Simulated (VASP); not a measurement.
Here is a VASP 6.6.1 calculation.

File INCAR:

```
SYSTEM = CdAu
PREC = Accurate
ENCUT = 630
EDIFF = 1E-6
ISMEAR = 0
SIGMA = 0.15
LREAL = .FALSE.
LASPH = .TRUE.
NELM = 120
ALGO = Normal
ISIF = 2
LWAVE = .FALSE.
LCHARG = .FALSE.
NBANDS = 26
GGA_COMPAT = .FALSE.
```

Contents of KPOINTS:

```
regular mesh
0
G
  21 21 12
  0 0 0
```

The input POSCAR:

```
CdAu
1.0
    3.0903320757      0.0000000000      0.0000000000
   -1.5451660378      2.6763060837      0.0000000000
    0.0000000000      0.0000000000      4.6012820500
Cd Au
1 1
Direct
    0.0000000000      0.0000000000      0.0000000000
    0.3333333333      0.6666666667      0.5000000000
```

Potentials or basis: VASP PAW LDA potentials, release 64 (Cd_sv_GW, Au_sv_GW).

Launch:

```console
$ cat potpaw_LDA.64/Cd_sv_GW/POTCAR potpaw_LDA.64/Au_sv_GW/POTCAR > POTCAR
$ mpirun -np 1 vasp_std > vasp.out
```

Problem. Estimate the band gap on the k mesh.

Solution. Zero (an odd number of electrons rules out a gap without spin polarisation).

Problem. Predict the pressure.

Solution. -7.4 GPa.

Stress tensor (GPa, compression positive):
```
-7.01  0.00  0.00
 0.00 -7.01  0.00
 0.00  0.00 -8.23
```

Caveat: the cell stands under tension; spin-orbit coupling is left out, which moves the levels of the heavy elements.

Cost: the LDA single point behind this (2 atoms in its input) took 4.3 min of wall time on one MPI rank of AMD EPYC 9R45 (Zen 5). The host was shared with other jobs, which can slow a run.
